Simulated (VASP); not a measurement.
## Pt: single point with LDA

Pt:

```xyz
1
Lattice="-1.5842 1.5842 1.5842 1.5842 -1.5842 1.5842 1.5842 1.5842 -1.5842" Properties=species:S:1:pos:R:3 pbc="T T T"
Pt    0.0000    0.0000    0.0000
```

This isn't the form of Pt at room conditions, which is fcc.

```json
{
 "Program": "VASP 6.6.1",
 "Task": "single point",
 "Functional": "LDA",
 "Potentials or basis": "VASP PAW LDA potentials, release 64 (Pt)",
 "Cutoff": "500 eV",
 "k mesh": "10 × 10 × 10",
 "Occupations": "methfessel-paxton, width 0.1 eV",
 "Spin": "non-collinear spin, zero start, spin-orbit coupling",
 "Starting moments": "[[0.0, 0.0, 0.0]] μB"
}
```

The pressure is -14.8 GPa, the net moment is 0.00 μB per cell and the valence electrons inside the program's atomic spheres are Pt 9.19.

Moments on the atoms (μB; x, y, z):
```
Pt  0.00 0.00 0.00
```

It took 22 s on 1 thread of Intel Xeon 8481C, on a shared host, peak memory 0.15 GiB.

Caveat: the cell stands under tension.
